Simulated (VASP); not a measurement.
Ga2O3:

```
Ga O
1.0
     2.52881    1.46001    4.54087
    -2.52881    1.46001    4.54087
     0.00000   -2.92002    4.54087
Ga O
4 6
Cartesian
  0.0000 0.0000 11.6588
  0.0000 0.0000 8.7751
  0.0000 0.0000 1.9638
  0.0000 0.0000 4.8475
  0.7666 1.5923 5.6761
  0.9957 -1.4600 5.6761
  -1.7623 -0.1323 5.6761
  -0.7666 -1.5923 7.9465
  1.7623 0.1323 7.9465
  -0.9957 1.4600 7.9465
```

```yaml
Program: VASP 6.6.1
Task: relaxation of cell and atoms
Functional: r2SCAN
Potentials_or_basis: VASP PAW PBE potentials, release 64 (Ga_d, O)
Cutoff: 600 eV
k_mesh: 6 × 6 × 6
Occupations: fermi-dirac, width 0.02 eV
Spin: no spin polarisation
```

At the start: pressure -7.9 GPa; volume 10.06 Å³/atom.

Question: How do energy, volume and symmetry change on relaxing?

Answer: Over 15 steps the energy falls by 9.4 meV/atom and the volume is 9.70 Å³/atom (-3.6 %); space group R-3c (No. 167, to 0.1 Å) before and after.

The path:
```csv
step,energy change (eV),largest force (eV/Å),pressure (GPa),volume (Å³)
1,0.0000,0.0844,-7.86,100.59
2,0.0014,0.0552,9.24,93.58
3,-0.0934,0.0678,0.09,96.99
4,-0.0934,0.0683,-0.09,97.06
5,-0.0942,0.0216,-0.09,97.05
6,-0.0942,0.0140,-0.09,97.04
7,-0.0942,0.0131,-0.09,97.04
8,-0.0942,0.0114,-0.12,97.04
9,-0.0943,0.0061,0.15,96.95
10,-0.0943,0.0079,0.13,96.95
11,-0.0944,0.0054,0.06,96.98
12,-0.0944,0.0033,0.09,96.98
13,-0.0944,0.0034,0.09,96.98
14,-0.0944,0.0019,-0.08,97.05
15,-0.0944,0.0015,0.01,97.02
```

Final structure:
```
Ga O
1.0
     2.49827    1.44237    4.48724
    -2.49827    1.44237    4.48724
     0.00000   -2.88475    4.48724
Ga O
4 6
Cartesian
  0.0000 0.0000 11.5139
  0.0000 0.0000 8.6787
  0.0000 0.0000 1.9478
  0.0000 0.0000 4.7830
  0.7577 1.5724 5.6090
  0.9828 -1.4424 5.6090
  -1.7406 -0.1300 5.6090
  -0.7577 -1.5724 7.8527
  1.7406 0.1300 7.8527
  -0.9828 1.4424 7.8527
```

Caveat: the PAW data sets were made with another functional, which shifts forces and pressure a little.

The r2SCAN cell relaxation behind this (10 atoms in its input) took 60 min of wall time on 4 MPI ranks of virtual AMD Turin. Command: `mpirun -np 4 vasp_std > vasp.out`. The host was shared with other jobs.
